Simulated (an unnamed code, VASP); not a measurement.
## Zr2C in VASP and in the unnamed code

Contents of INCAR:

```
ALGO = Normal
EDIFF = 1E-7
ENCUT = 520
GGA = PE
ISIF = 2
ISMEAR = 0
LASPH = True
LCHARG = False
LREAL = False
LWAVE = False
NBANDS = 37
NELM = 80
PREC = Accurate
SIGMA = 0.2
```

KPOINTS

```
k-points
0
Gamma
  6 6 4
```

The input POSCAR:

```
Zr2C
1.0
   -1.6677325161     -2.8885974513      0.0000000000
    0.0000000000      1.9257316342     -5.3828691579
    5.0031975483     -2.8885974513      0.0000000000
Zr C
4 2
Direct
    0.6166460987      0.2332921974      0.8722153662
    0.1166460987      0.2332921974      0.3722153662
    0.8833539013      0.7667078026      0.6277846338
    0.3833539013      0.7667078026      0.1277846338
    1.0000000000      1.0000000000      1.0000000000
    0.5000000000      0.0000000000      0.5000000000
```

Input for the unnamed code:

```yaml
crystal:
  lattice:
    - [-1.6677325161, -2.8885974513, 0.0]
    - [0.0, 1.9257316342, -5.3828691579]
    - [5.0031975483, -2.8885974513, 0.0]
  atoms:
    - { symbol: Zr, position: [0.6166460987, 0.2332921974, 0.8722153662] }
    - { symbol: Zr, position: [0.1166460987, 0.2332921974, 0.3722153662] }
    - { symbol: Zr, position: [0.8833539013, 0.7667078026, 0.6277846338] }
    - { symbol: Zr, position: [0.3833539013, 0.7667078026, 0.1277846338] }
    - { symbol: C, position: [1.0, 1.0, 1.0] }
    - { symbol: C, position: [0.5, 0.0, 0.5] }
basis:
  ecutwfc: 420
kpoints:
  mp_grid: { grid: [6, 6, 4] }
hamiltonian:
  xc: pbe
scf:
  occupations: { method: gaussian, width: 0.2 }
  lower_state_search: "off"
output:
  forces: true
  stress: true
  eigenvalues: true
```

Alike in both runs: task single point; functional PBE; k mesh 6 × 6 × 4; occupations gaussian, width 0.2 eV; no spin polarisation.

|  | VASP | unnamed code |
| --- | --- | --- |
| version | VASP 6.6.1 | unnamed code |
| potentials or method | VASP PAW PBE potentials, release 64 (Zr_sv, C), cutoff 520 eV | scalar-relativistic, plane waves, PAW |
| valence electrons in the cell | 56 | 56 |

|  | VASP | unnamed code | unnamed code less VASP |
| --- | --- | --- | --- |
| gap on the k mesh at the Fermi level (eV) | none | none | - |
| pressure (GPa) | 0.2 | 0.1 | -0.14 |
| traceless stress, the component that is largest in VASP (GPa) | -0.09 | -0.09 | 0.000 |
| rms of the force components (eV/Å) | 0.013 | 0.005 | -0.0075 |

Atom by atom the forces differ by 0.008 eV/Å (rms over components). A gap of «none» marks a metal or a gap that the smearing closes.

Run times:

|  | VASP | unnamed code |
| --- | --- | --- |
| wall time | not given | 4.2 s |
| run on | 1 core | 1 thread |
| processor | Intel Xeon 6975P-C (Granite Rapids) | Intel Xeon 6975P-C (Granite Rapids) |
| launch command | `mpirun -np 1 vasp_std > vasp.out` | `dft run input.yaml --threads 1 --pin off --max-ram 2048MiB --backend cpu --events-out ev --progress --plain --runs-dir out` |

Each run was timed once on a shared host, so it is rough. A run may also have computed things that aren't shown. The unnamed code was a development build. These times show the scale of the cost.
